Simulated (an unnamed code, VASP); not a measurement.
# Ba: VASP beside the unnamed code

```xyz
1
Lattice="-2.5514 2.5514 2.5514 2.5514 -2.5514 2.5514 2.5514 2.5514 -2.5514" Properties=species:S:1:pos:R:3 pbc="T T T"
Ba    0.0000    0.0000    0.0000
```

Alike in both runs: functional BLYP; k mesh 9 × 9 × 9; occupations fermi-dirac, width 0.1 eV; no spin polarisation.

The unnamed code relaxed the structure, and its values are those at the end. VASP's run is a single point on that final structure, the one shown.

|  | VASP | unnamed code |
| --- | --- | --- |
| version | VASP 6.6.1 | unnamed code |
| potentials or method | VASP PAW PBE potentials, release 64 (Ba_sv) | plane waves (420 eV) with PAW, scalar-relativistic |
| plane-wave cutoff (eV) | 520 | 420 |
| valence electrons in the cell | 10 | 10 |

The unnamed code gave:

```
pressure (GPa) : 0.0
```

Question: Which values does VASP return?

Answer: Pressure (GPa): 0.1.

VASP's potentials were made for PBE, not for BLYP. With one functional, cell and mesh, what is left measures potentials, basis and numerics.

Spin-orbit coupling is off throughout.
